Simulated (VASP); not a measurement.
Here is a VASP 6.6.1 calculation.

File INCAR:

```
SYSTEM = Cs2ZnSbCl6
PREC = Accurate
ENCUT = 520
EDIFF = 1E-6
ISMEAR = -1
SIGMA = 0.0312
LREAL = .FALSE.
LASPH = .TRUE.
NELM = 80
ALGO = Normal
ISIF = 2
LWAVE = .FALSE.
LCHARG = .TRUE.
GGA = PE
LELF = .TRUE.
LVHAR = .TRUE.
NBANDS = 50
```

The input KPOINTS:

```
Automatic mesh
0
G
  4 4 4
  0 0 0
```

The input POSCAR:

```
Cs2ZnSbCl6
1.0
    0.0000000000      5.3505780030      5.3505780030
    5.3505780030      0.0000000000      5.3505780030
    5.3505780030      5.3505780030      0.0000000000
Cs Sb Zn Cl
2 1 1 6
Direct
    0.2500000000      0.2500000000      0.2500000000
    0.7500000000      0.7500000000      0.7500000000
    0.0000000000      0.0000000000      0.0000000000
    0.5000000000      0.5000000000      0.5000000000
    0.7434758508      0.2565241492      0.2565241492
    0.2565241492      0.7434758508      0.2565241492
    0.2565241492      0.7434758508      0.7434758508
    0.7434758508      0.2565241492      0.7434758508
    0.2565241492      0.2565241492      0.7434758508
    0.7434758508      0.7434758508      0.2565241492
```

Potentials or basis: VASP PAW PBE potentials, release 64 (Cs_sv, Sb, Zn, Cl).

Run with:

```sh
$ cat potpaw_PBE.64/Cs_sv/POTCAR potpaw_PBE.64/Sb/POTCAR potpaw_PBE.64/Zn/POTCAR potpaw_PBE.64/Cl/POTCAR > POTCAR
$ mpirun -np 1 vasp_std > vasp.out
```

**Question.** Estimate the band gap on the k mesh.

**Answer.** Zero (an odd number of electrons rules out a gap without spin polarisation).

**Question.** What does it give for the pressure?

**Answer.** -0.1 GPa.

**Question.** Estimate the largest force.

**Answer.** 0.019 eV/Å.

Forces on the atoms (eV/Å):
```
Cs   0.000  0.000  0.000
Cs   0.000  0.000  0.000
Sb   0.000  0.000  0.000
Zn   0.000  0.000  0.000
Cl  -0.019  0.000  0.000
Cl   0.000 -0.019  0.000
Cl   0.019  0.000  0.000
Cl   0.000  0.019  0.000
Cl   0.000  0.000 -0.019
Cl   0.000  0.000  0.019
```

Caveat: spin-orbit coupling is left out, which moves the levels of the heavy elements; an odd number of electrons without spin polarisation forces a metal; a magnetic or distorted state may lie lower.

The PBE single point behind this (10 atoms in its input) needed 4 min of wall time on one MPI rank of Intel Xeon Platinum 8488C (Sapphire Rapids). The host was shared with other jobs, which can slow a run.
